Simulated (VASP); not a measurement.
A run of VASP 6.6.1:

INCAR

```
ALGO     = Normal         # electronic algorithm
EDIFF    = 1E-6           # SCF threshold, eV
ENCUT    = 600            # plane-wave cutoff, eV
GGA_COMPAT= False        
ISIF     = 2              # what is computed and relaxed
ISMEAR   = 1              # smearing method
LASPH    = True           # aspherical terms in the spheres
LCHARG   = False          # write CHGCAR
LREAL    = False          # projectors in reciprocal space
LWAVE    = False          # write WAVECAR
NBANDS   = 11             # bands
NELM     = 120            # most SCF steps
PREC     = Accurate       # precision mode
SIGMA    = 0.02           # smearing width, eV
```

KPOINTS

```
k-points
0
Gamma
  8 8 8
```

POSCAR

```
MgS
1.0
    0.0000000000      2.5207907180      2.5207907180
    2.5207907180      0.0000000000      2.5207907180
    2.5207907180      2.5207907180      0.0000000000
Mg S
1 1
Direct
    0.0000000000      0.0000000000      0.0000000000
    0.5000000000      0.5000000000      0.5000000000
```

Potentials or basis: VASP PAW LDA potentials, release 64 (Mg, S).

Launch:

```bash
$ cat potpaw_LDA.64/Mg/POTCAR potpaw_LDA.64/S/POTCAR > POTCAR
$ mpirun -np 1 vasp_std > vasp.out
```

Hardware: 1 thread of AMD EPYC 7571, on a shared host.

Estimate the wall time of this run.

Run time: 23 s on 1 thread of AMD EPYC 7571, on a shared host, peak memory 0.11 GiB. Counts: scf iterations 12, k points 29.
